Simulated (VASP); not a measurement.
# Ir (Fm-3m) in VASP: a series of runs

Ir is run at these levels: r2SCAN, PBE; tasks: electric field gradients.

Program: VASP 6.6.1. These are calculated values, not measurements. Logs are shortened: lines on timing, memory, paths and dates and some standing lists are left out, and cuts for length are marked.

**1. The cell of the first run**

Symmetry: Fm-3m, No. 225, cubic system. The conventional cell has a = 3.854 Å, b = 3.854 Å, c = 3.854 Å, α = 90.00°, β = 90.00°, γ = 90.00°. Ir (site symmetry m-3m) has 12 Ir at 2.73 Å within 3.6 Å.

**2. Electric field gradients, r2SCAN**

POSCAR reads:

```
Ir
1.0
    0.0000000000      1.9269646676      1.9269646676
    1.9269646676      0.0000000000      1.9269646676
    1.9269646676      1.9269646676      0.0000000000
Ir
1
Direct
    0.0000000000      0.0000000000      0.0000000000
```

INCAR.step1 reads:

```
SYSTEM = Ir
PREC = Accurate
ENCUT = 440
ISMEAR = -1
SIGMA = 0.03
LREAL = .False.
LASPH = .True.
NELM = 120
NBANDS = 10
GGA = PE
ALGO = Normal
EDIFF = 1E-5
LWAVE = .True.
LCHARG = .False.
GGA_COMPAT = .False.
```

INCAR.step2 reads:

```
SYSTEM = Ir
PREC = Accurate
ENCUT = 440
EDIFF = 1E-8
ISMEAR = -1
SIGMA = 0.03
LREAL = .False.
LASPH = .True.
NELM = 120
ALGO = Normal
ISIF = 2
LWAVE = .False.
LCHARG = .False.
METAGGA = R2SCAN
LMIXTAU = .True.
LEFG = .True.
NBANDS = 10
ISTART = 1
GGA_COMPAT = .False.
```

KPOINTS reads:

```
regular mesh
0
Gamma
  18 18 18
  0 0 0
```

Potentials or basis: VASP PAW PBE potentials, release 64 (Ir).

On the command line:

```
cat potpaw_PBE.64/Ir/POTCAR > POTCAR
cp INCAR.step1 INCAR
mpirun -np 1 vasp_std > vasp.out
cp INCAR.step2 INCAR
mpirun -np 1 vasp_std > vasp.out
```

OUTCAR:

```text
SYSTEM = Ir
   PREC = Accurate
   ENCUT = 440
   EDIFF = 1E-8
   ISMEAR = -1
   LREAL = .False.
   LASPH = .True.
   NELM = 120
   ISIF = 2
   METAGGA = R2SCAN
   ISTART = 1

 ion  position               nearest neighbor table
   1  0.000  0.000  0.000-

  LATTYP: Found a face centered cubic cell.
 ALAT       =     3.8539293352

  Lattice vectors:

 A1 = (   0.0000000000,   1.9269646676,   1.9269646676)
 A2 = (   1.9269646676,   0.0000000000,   1.9269646676)
 A3 = (   1.9269646676,   1.9269646676,   0.0000000000)

Analysis of symmetry for initial positions (statically):
=====================================================================
 Subroutine PRICEL returns:
 Original cell was already a primitive cell.

 Routine SETGRP: Setting up the symmetry group for a
 face centered cubic supercell.

 Subroutine GETGRP returns: Found 48 space group operations
 (whereof 48 operations were pure point group operations)
 out of a pool of 48 trial point group operations.

The static configuration has the point symmetry O_h .

Analysis of symmetry for dynamics (positions and initial velocities):
=====================================================================
 Subroutine PRICEL returns:
 Original cell was already a primitive cell.

 Routine SETGRP: Setting up the symmetry group for a
 face centered cubic supercell.

 Subroutine GETGRP returns: Found 48 space group operations
 (whereof 48 operations were pure point group operations)
 out of a pool of 48 trial point group operations.

The dynamic configuration has the point symmetry O_h .

 Subroutine INISYM returns: Found 48 space group operations
 (whereof 48 operations are pure point group operations),
 and found     1 'primitive' translations

----------------------------------------------------------------------------------------

                                     Primitive cell

  volume of cell :      14.3104

  direct lattice vectors                    reciprocal lattice vectors
     0.000000000  1.926964668  1.926964668    -0.259475437  0.259475437  0.259475437
     1.926964668  0.000000000  1.926964668     0.259475437 -0.259475437  0.259475437
     1.926964668  1.926964668  0.000000000     0.259475437  0.259475437 -0.259475437
[... 123 lines left out ...]
  ext. energy  EPLUGINS =         0.00000000
  ---------------------------------------------------
  free energy    TOTEN  =       -52.36951275 eV

  energy without entropy =      -52.36656760  energy(sigma->0) =      -52.36804017

 E-fermi :  10.0252     XC(G=0): -15.2487

 val. band max:       10.0109215295   @ k =   0.3333   0.1111   0.0556
 cond. band min:      10.0257623819   @ k =   0.5000   0.2222   0.1111
 fundamental gap:      0.0148408525
 Fermi energy:        10.0252123957

 k-point     1 :       0.0000    0.0000    0.0000
  band No.  band energies     occupation
      1      -1.4235      2.00000
      2       6.0485      2.00000
      3       6.0485      2.00000
      4       6.0485      2.00000
      5       8.7096      2.00000
      6       8.7096      2.00000
      7      25.1046      0.00000
      8      30.8985      0.00000
      9      30.8985      0.00000
     10      30.8985      0.00000
[... 287 lines left out ...]
 k-point    24 :      -0.2222    0.0556    0.0000
  band No.  band energies     occupation
      1       0.8635      2.00000
      2       5.3607      2.00000
      3       6.4947      2.00000
      4       6.5896      2.00000
      5       8.4479      2.00000
      6       9.3232      2.00000
      7      24.9326      0.00000
      8      27.6882      0.00000
      9      32.9664      0.00000
     10      34.3564      0.00000

 [... further k-points ...]

------------------------ aborting loop because EDIFF is reached ----------------------------------------

  FORCE on cell =-STRESS in cart. coord.  units (eV):
  Direction    XX          YY          ZZ          XY          YZ          ZX
  --------------------------------------------------------------------------------------
  -------------------------------------------------------------------------------------
  Total       -0.0409769     -0.0409769     -0.0409769      0.0000000      0.0000000     -0.0000000
  in kB       -4.5877393     -4.5877393     -4.5877393      0.0000000      0.0000000     -0.0000000
  external PRESSURE =      -4.5877393 kB  Pullay stress =       0.0000000 kB

 VOLUME and BASIS-vectors are now :
 -----------------------------------------------------------------------------
  energy-cutoff  :      440.00
  volume of cell :       14.31
      direct lattice vectors                 reciprocal lattice vectors
     0.000000000  1.926964668  1.926964668    -0.259475437  0.259475437  0.259475437
     1.926964668  0.000000000  1.926964668     0.259475437 -0.259475437  0.259475437
     1.926964668  1.926964668  0.000000000     0.259475437  0.259475437 -0.259475437

 POSITION                                       TOTAL-FORCE (eV/Angst)
 -----------------------------------------------------------------------------------
      0.00000      0.00000      0.00000         0.000000      0.000000      0.000000
 -----------------------------------------------------------------------------------
    total drift:                                0.000000     -0.000000     -0.000000

  FREE ENERGIE OF THE ION-ELECTRON SYSTEM (eV)
  ---------------------------------------------------
  free  energy   TOTEN  =       -52.3695127482 eV

  energy  without entropy=      -52.3665675996  energy(sigma->0) =      -52.36804017

 Electric field gradients (V/A^2)
---------------------------------------------------------------------
 ion       V_xx      V_yy      V_zz      V_xy      V_xz      V_yz
---------------------------------------------------------------------
   1      -0.000    -0.000    -0.000     0.000     0.000     0.000
---------------------------------------------------------------------

 Electric field gradients after diagonalization (V/A^2)
 (convention: |V_zz| > |V_xx| > |V_yy|)
----------------------------------------------------------------------
 ion       V_xx      V_yy      V_zz     asymmetry (V_yy - V_xx)/ V_zz
----------------------------------------------------------------------
   1      -0.000    -0.000     0.000       0.000
----------------------------------------------------------------------

           NMR quadrupolar parameters

 Cq : quadrupolar parameter    Cq=e*Q*V_zz/h
 eta: asymmetry parameters     (V_yy - V_xx)/ V_zz
 Q  : nuclear electric quadrupole moment in mb (millibarn)
----------------------------------------------------------------------
 ion       Cq(MHz)       eta       Q (mb)
----------------------------------------------------------------------
   1       0.000       0.000       1.000
----------------------------------------------------------------------
```

OUTCAR.step1:

```text
SYSTEM = Ir
   PREC = Accurate
   ENCUT = 440
   ISMEAR = -1
   LREAL = .False.
   LASPH = .True.
[... 528 lines left out ...]
 -----------------------------------------------------------------------------------
      0.00000      0.00000      0.00000         0.000000      0.000000      0.000000
 -----------------------------------------------------------------------------------
    total drift:                                0.000000      0.000000     -0.000000

  FREE ENERGIE OF THE ION-ELECTRON SYSTEM (eV)
  ---------------------------------------------------
  free  energy   TOTEN  =        -8.8490469770 eV

  energy  without entropy=       -8.8459262885  energy(sigma->0) =       -8.84748663
```

It took 2.2 min on 1 thread of Intel Xeon 8481C, shared host; peak memory 0.15 GiB.

What came out:

```yaml
Free_energy: -52.3695 eV
Pressure: -0.5 GPa
Band_gap_on_the_k_mesh: zero (an odd number of electrons rules out a gap without spin polarisation)
Largest_electric_field_gradient_by_atom: under 0.05 V/Å² on every atom
```

Levels at points of the mesh, in eV from the Fermi level:
```tsv
k point	band 2	band 3	band 4	band 5	band 6	band 7
(0.00, 0.00, 0.00)	-3.98	-3.98	-3.98	-1.32	-1.32	15.08
(0.50, 0.00, 0.00)	-4.13	-4.13	-0.72	0.87	0.87	7.50
(0.50, 0.50, 0.00)	-7.54	0.77	1.49	1.49	1.74	10.86
```

Caveat: the PAW data sets were made with another functional, which shifts forces and pressure a little; spin-orbit coupling is left out, which moves the levels of the heavy elements.

**3. Electric field gradients, PBE (13.46 Å³/atom)**

This run uses another cell than the first one, of 13.46 Å³/atom.

INCAR reads:

```
SYSTEM = Ir
ALGO = Normal
EDIFF = 1E-8
ENCUT = 400
GGA = PE
GGA_COMPAT = .FALSE.
ISIF = 2
ISMEAR = -1
LASPH = .TRUE.
LCHARG = .FALSE.
LEFG = .TRUE.
LREAL = .FALSE.
LWAVE = .FALSE.
NBANDS = 10
NELM = 120
PREC = Accurate
SIGMA = 0.03
```

KPOINTS reads:

```
k-points
0
G
  18 18 18
  0 0 0
```

POSCAR reads:

```
Ir
1.0
    0.0000000000      1.8879624468      1.8879624468
    1.8879624468      0.0000000000      1.8879624468
    1.8879624468      1.8879624468      0.0000000000
Ir
1
Direct
    0.0000000000      0.0000000000      0.0000000000
```

Potentials or basis: VASP PAW PBE potentials, release 64 (Ir).

On the command line:

```
cat potpaw_PBE.64/Ir/POTCAR > POTCAR
mpirun -np 1 vasp_std > vasp.out
```

OUTCAR:

```text
SYSTEM = Ir
   EDIFF = 1E-8
   ENCUT = 400
   GGA = PE
   ISIF = 2
   ISMEAR = -1
   LASPH = .TRUE.
   LREAL = .FALSE.
   NELM = 120
   PREC = Accurate

 ion  position               nearest neighbor table
   1  0.000  0.000  0.000-

  LATTYP: Found a face centered cubic cell.
 ALAT       =     3.7759248936

  Lattice vectors:

 A1 = (   0.0000000000,   1.8879624468,   1.8879624468)
 A2 = (   1.8879624468,   0.0000000000,   1.8879624468)
 A3 = (   1.8879624468,   1.8879624468,   0.0000000000)

Analysis of symmetry for initial positions (statically):
=====================================================================
 Subroutine PRICEL returns:
 Original cell was already a primitive cell.

 Routine SETGRP: Setting up the symmetry group for a
 face centered cubic supercell.

 Subroutine GETGRP returns: Found 48 space group operations
 (whereof 48 operations were pure point group operations)
 out of a pool of 48 trial point group operations.

The static configuration has the point symmetry O_h .

Analysis of symmetry for dynamics (positions and initial velocities):
=====================================================================
 Subroutine PRICEL returns:
 Original cell was already a primitive cell.

 Routine SETGRP: Setting up the symmetry group for a
 face centered cubic supercell.

 Subroutine GETGRP returns: Found 48 space group operations
 (whereof 48 operations were pure point group operations)
 out of a pool of 48 trial point group operations.

The dynamic configuration has the point symmetry O_h .
[... 156 lines left out ...]
      3       7.1039      2.00000
      4       7.1039      2.00000
      5      10.0157      2.00000
      6      10.0157      2.00000
      7      25.5066      0.00000
      8      31.3966      0.00000
      9      31.3966      0.00000
     10      31.3966      0.00000
[... 287 lines left out ...]
 k-point    24 :      -0.2222    0.0556    0.0000
  band No.  band energies     occupation
      1       1.9336      2.00000
      2       6.3967      2.00000
      3       7.5910      2.00000
      4       7.6889      2.00000
      5       9.6878      2.00000
      6      10.6263      2.00000
      7      25.6533      0.00000
      8      28.5430      0.00000
      9      33.9069      0.00000
     10      35.1702      0.00000

 [... further k-points ...]

------------------------ aborting loop because EDIFF is reached ----------------------------------------

  FORCE on cell =-STRESS in cart. coord.  units (eV):
  Direction    XX          YY          ZZ          XY          YZ          ZX
  --------------------------------------------------------------------------------------
  -------------------------------------------------------------------------------------
  Total        2.7035651      2.7035651      2.7035651      0.0000000     -0.0000000      0.0000000
  in kB      321.8380268    321.8380268    321.8380268      0.0000000     -0.0000000      0.0000000
  external PRESSURE =     321.8380268 kB  Pullay stress =       0.0000000 kB

 VOLUME and BASIS-vectors are now :
 -----------------------------------------------------------------------------
  energy-cutoff  :      400.00
  volume of cell :       13.46
      direct lattice vectors                 reciprocal lattice vectors
     0.000000000  1.887962447  1.887962447    -0.264835776  0.264835776  0.264835776
     1.887962447  0.000000000  1.887962447     0.264835776 -0.264835776  0.264835776
     1.887962447  1.887962447  0.000000000     0.264835776  0.264835776 -0.264835776

 POSITION                                       TOTAL-FORCE (eV/Angst)
 -----------------------------------------------------------------------------------
      0.00000      0.00000      0.00000        -0.000000      0.000000      0.000000
 -----------------------------------------------------------------------------------
    total drift:                                0.000000     -0.000000     -0.000000

  FREE ENERGIE OF THE ION-ELECTRON SYSTEM (eV)
  ---------------------------------------------------
  free  energy   TOTEN  =        -8.7539474501 eV

  energy  without entropy=       -8.7511767673  energy(sigma->0) =       -8.75256211

 Electric field gradients (V/A^2)
---------------------------------------------------------------------
 ion       V_xx      V_yy      V_zz      V_xy      V_xz      V_yz
---------------------------------------------------------------------
   1      -0.000     0.000    -0.000     0.000     0.000     0.000
---------------------------------------------------------------------

 Electric field gradients after diagonalization (V/A^2)
 (convention: |V_zz| > |V_xx| > |V_yy|)
----------------------------------------------------------------------
 ion       V_xx      V_yy      V_zz     asymmetry (V_yy - V_xx)/ V_zz
----------------------------------------------------------------------
   1      -0.000    -0.000     0.000       0.000
----------------------------------------------------------------------

           NMR quadrupolar parameters

 Cq : quadrupolar parameter    Cq=e*Q*V_zz/h
 eta: asymmetry parameters     (V_yy - V_xx)/ V_zz
 Q  : nuclear electric quadrupole moment in mb (millibarn)
----------------------------------------------------------------------
 ion       Cq(MHz)       eta       Q (mb)
----------------------------------------------------------------------
   1       0.000       0.000       1.000
----------------------------------------------------------------------
```

OSZICAR:

```text
N       E                     dE             d eps       ncg     rms          rms(c)
DAV:   1     0.401192093535E+02    0.40119E+02   -0.37684E+03  4052   0.656E+02
DAV:   2    -0.858454987254E+01   -0.48704E+02   -0.46067E+02  4048   0.181E+02
DAV:   3    -0.927659554181E+01   -0.69205E+00   -0.68991E+00  4514   0.258E+01
DAV:   4    -0.928282688180E+01   -0.62313E-02   -0.62302E-02  4450   0.233E+00
DAV:   5    -0.928295171287E+01   -0.12483E-03   -0.12483E-03  4498   0.306E-01    0.175E+01
DAV:   6    -0.885458465167E+01    0.42837E+00   -0.66094E-01  4382   0.100E+01    0.753E+00
DAV:   7    -0.876035936959E+01    0.94225E-01   -0.25583E-01  4662   0.576E+00    0.146E+00
DAV:   8    -0.875498306571E+01    0.53763E-02   -0.28408E-03  4228   0.634E-01    0.517E-01
DAV:   9    -0.875394048759E+01    0.10426E-02   -0.10128E-03  4526   0.439E-01    0.163E-02
DAV:  10    -0.875394824752E+01   -0.77599E-05   -0.74303E-06  5138   0.232E-02    0.169E-02
DAV:  11    -0.875394751518E+01    0.73234E-06   -0.21732E-07  4446   0.569E-03    0.577E-04
DAV:  12    -0.875394743548E+01    0.79701E-07   -0.95251E-09  3402   0.102E-03    0.316E-04
DAV:  13    -0.875394745009E+01   -0.14606E-07   -0.10637E-09  2198   0.282E-04    0.454E-05
DAV:  14    -0.875394745014E+01   -0.52523E-10   -0.60646E-11  2058   0.101E-04
   1 F= -.87539475E+01 E0= -.87525621E+01  d E =-.277068E-02
```

Wall time 41 s (1 thread of Intel Xeon 8481C, shared host); peak memory 0.13 GiB.

What came out:

| Item | Value |
| --- | --- |
| Free energy | -8.7539 eV |
| Pressure | 32.2 GPa |
| Band gap on the k mesh | zero (an odd number of electrons rules out a gap without spin polarisation) |
| Largest electric field gradient by atom | under 0.05 V/Å² on every atom |

Caveat: the cell stands under pressure; spin-orbit coupling is left out, which moves the levels of the heavy elements.
